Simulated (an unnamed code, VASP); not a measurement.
TiC: VASP beside the unnamed code

```
Ti C
1.0
     0.03499    2.08610    2.14255
     2.23682   -0.03194    2.20949
     2.26779    2.18400   -0.06291
Ti C
1 1
Cartesian
  0.2480 0.0608 -0.0477
  2.0218 2.0582 2.1923
```

Change from the starting cell: all atoms moved at random, cell strained at random.

Alike in both runs: task single point; functional PBE; k mesh 14 × 14 × 14; occupations gaussian, width 0.1 eV; no spin polarisation.

|  | VASP | unnamed code |
| --- | --- | --- |
| version | VASP 6.6.1 | unnamed code |
| potentials or method | VASP PAW PBE potentials, release 64 (Ti_sv, C) | scalar-relativistic, plane waves, PAW |
| plane-wave cutoff (eV) | 520 | 420 |
| valence electrons in the cell | 16 | 16 |

```tsv
	VASP	unnamed code	unnamed code less VASP
gap on the k mesh at the Fermi level (eV)	none	none	-
pressure (GPa)	20.1	19.8	-0.25
traceless stress, the component that is largest in VASP (GPa)	38.20	37.66	-0.539
rms of the force components (eV/Å)	3.523	3.489	-0.0337
```

Atom by atom the forces differ by 0.034 eV/Å (rms over components). A gap of «none» marks a metal or a gap that the smearing closes. The functional is the same, so the differences come from potentials, cutoffs and numerics.
